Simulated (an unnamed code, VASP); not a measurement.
Given: the input of a run of the unnamed code on Co.

File input.yaml:

```yaml
crystal:
  lattice:
    - [2.5190164704, 0.0, 0.0]
    - [-1.2595082352, 2.1815322559, 0.0]
    - [0.0, 0.0, 8.2468668932]
  atoms:
    - { symbol: Co, position: [0.6666666667, 0.3333333333, 0.75], spin: 2.0 }
    - { symbol: Co, position: [0.0, 0.0, 0.5], spin: 2.0 }
    - { symbol: Co, position: [0.3333333333, 0.6666666667, 0.25], spin: 2.0 }
    - { symbol: Co, position: [0.0, 0.0, 0.0], spin: 2.0 }
hamiltonian:
  xc: blyp
  pseudopotentials: { kind: paw }
  dispersion: d3bj
magnetization:
  spin_polarized: true
kpoints:
  mp_grid: { grid: [12, 12, 4] }
scf:
  occupations: { method: fermi_dirac, width: 0.05 }
output:
  forces: true
  stress: true
  eigenvalues: true
```

Potentials or basis: unnamed-code PAW.

Command:

```console
$ dft run input.yaml --threads 2 --pin off --max-ram 5120MiB --backend cpu --events-out ev --progress --plain --runs-dir out
```

Translate it to VASP 6.6.1. Potentials there: VASP PAW PBE potentials, release 64 (Co).

As run (the cutoff follows the program's own potentials):

INCAR

```
SYSTEM = Co
PREC = Accurate
ENCUT = 520
EDIFF = 1E-6
ISMEAR = -1
SIGMA = 0.05
LREAL = .False.
LASPH = .True.
NELM = 150
ALGO = Normal
ISIF = 2
LWAVE = .False.
LCHARG = .False.
ISPIN = 2
MAGMOM = 2 2 2 2
LORBIT = 11
LMAXMIX = 4
GGA = B5
ALDAX = 1.0
AGGAX = 1.0
AGGAC = 1.0
ALDAC = 0.0
IVDW = 12
VDW_S6 = 1.0
VDW_S8 = 2.6996
VDW_A1 = 0.4298
VDW_A2 = 4.2359
NBANDS = 30
```

File KPOINTS:

```
regular mesh
0
Gamma
  12 12 4
  0 0 0
```

Contents of POSCAR:

```
Co
1.0
    2.5190164704      0.0000000000      0.0000000000
   -1.2595082352      2.1815322559      0.0000000000
    0.0000000000      0.0000000000      8.2468668932
Co
4
Direct
    0.6666666667      0.3333333333      0.7500000000
    0.0000000000      0.0000000000      0.5000000000
    0.3333333333      0.6666666667      0.2500000000
    0.0000000000      0.0000000000      0.0000000000
```

Potentials or basis: VASP PAW PBE potentials, release 64 (Co).

Command:

```console
$ cat potpaw_PBE.64/Co/POTCAR > POTCAR
$ mpirun -np 1 vasp_std > vasp.out
```

Both were run:

|  | VASP | unnamed code | unnamed code less VASP |
| --- | --- | --- | --- |
| gap on the k mesh at the Fermi level (eV) | none | none | - |
| pressure (GPa) | -12.6 | -12.2 | +0.37 |
| traceless stress, the component that is largest in VASP (GPa) | -2.13 | -2.12 | +0.011 |
| net moment per atom (μB) | 1.65 | 1.67 | +0.013 |
| size of the moment on the site where the two differ most (μB) | 1.68 | 1.74 | +0.059 |

VASP's potentials were made for PBE, not for BLYP. Site moments also hang on the region over which each program counts them. A gap of «none» marks a metal or a gap that the smearing closes. VASP's potentials hold 36 valence electrons a cell and the unnamed code's 68, so a difference there can come from the potentials and not from the codes.

How long it took:

|  | unnamed code | VASP |
| --- | --- | --- |
| wall time | 25 s | not given |
| run on | 2 threads | 1 core |
| processor | Intel Xeon at 2.5 GHz (Skylake/Cascade Lake) | Intel Xeon Platinum 8488C (Sapphire Rapids) |
| launch command | `dft run input.yaml --threads 2 --pin off --max-ram 5120MiB --backend cpu --events-out ev --progress --plain --runs-dir out` | `mpirun -np 1 vasp_std > vasp.out` |

Each run was timed once on a shared host, so it is rough. A time includes anything else that the run computed. The unnamed code was a development build. These times show the scale of the cost.
